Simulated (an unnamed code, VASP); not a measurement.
# One calculation of Si, two programs

```
Si
1.0
    -3.20160    3.20160    3.28369
     3.20160   -3.20160    3.28369
     3.20160    3.20160   -3.28369
Si
8
Direct
  0.20448 0.20448 0.20448
  0.50000 0.00000 0.29552
  0.29552 0.50000 0.00000
  0.00000 0.29552 0.50000
  0.79552 0.79552 0.79552
  0.50000 0.00000 0.70448
  0.70448 0.50000 0.00000
  0.00000 0.70448 0.50000
```

Change from the starting cell: strain -0.0250 x Voigt [1, 1, 0, 0, 0, 0], atoms carried along.

Alike in both runs: task single point; functional LDA; k mesh 8 × 8 × 8; occupations gaussian, width 0.15 eV; no spin polarisation.

|  | VASP | unnamed code |
| --- | --- | --- |
| version | VASP 6.6.1 | unnamed code |
| potentials or method | VASP PAW LDA potentials, release 64 (Si) | scalar-relativistic, plane waves, PAW |
| plane-wave cutoff (eV) | 520 | 420 |
| valence electrons in the cell | 32 | 32 |

```csv
,VASP,unnamed code,unnamed code less VASP
gap on the k mesh at the Fermi level (eV),none,none,-
pressure (GPa),6.0,5.9,-0.07
"traceless stress, the component that is largest in VASP (GPa)",-2.84,-2.83,+0.009
rms of the force components (eV/Å),0.191,0.187,-0.0040
```

LDA's correlation is that of Perdew and Zunger in VASP and of Perdew and Wang (1992) in the unnamed code. Atom by atom the forces differ by 0.005 eV/Å (rms over components). A gap of «none» marks a metal or a gap that the smearing closes.

Run times:

|  | VASP | unnamed code |
| --- | --- | --- |
| wall time | not given | 11 s |
| run on | 1 core | 2 threads |
| processor | Intel Xeon Platinum 8488C (Sapphire Rapids) | AMD EPYC 7R43 (Zen 3) |
| launch command | `mpirun -np 1 vasp_std > vasp.out` | `dft run input.yaml --threads 2 --pin off --max-ram 5120MiB --backend cpu --events-out ev --progress --plain --runs-dir out` |

Each run was timed once on a shared host, so it is rough. A run may also have computed things that aren't shown. The unnamed code was a development build.
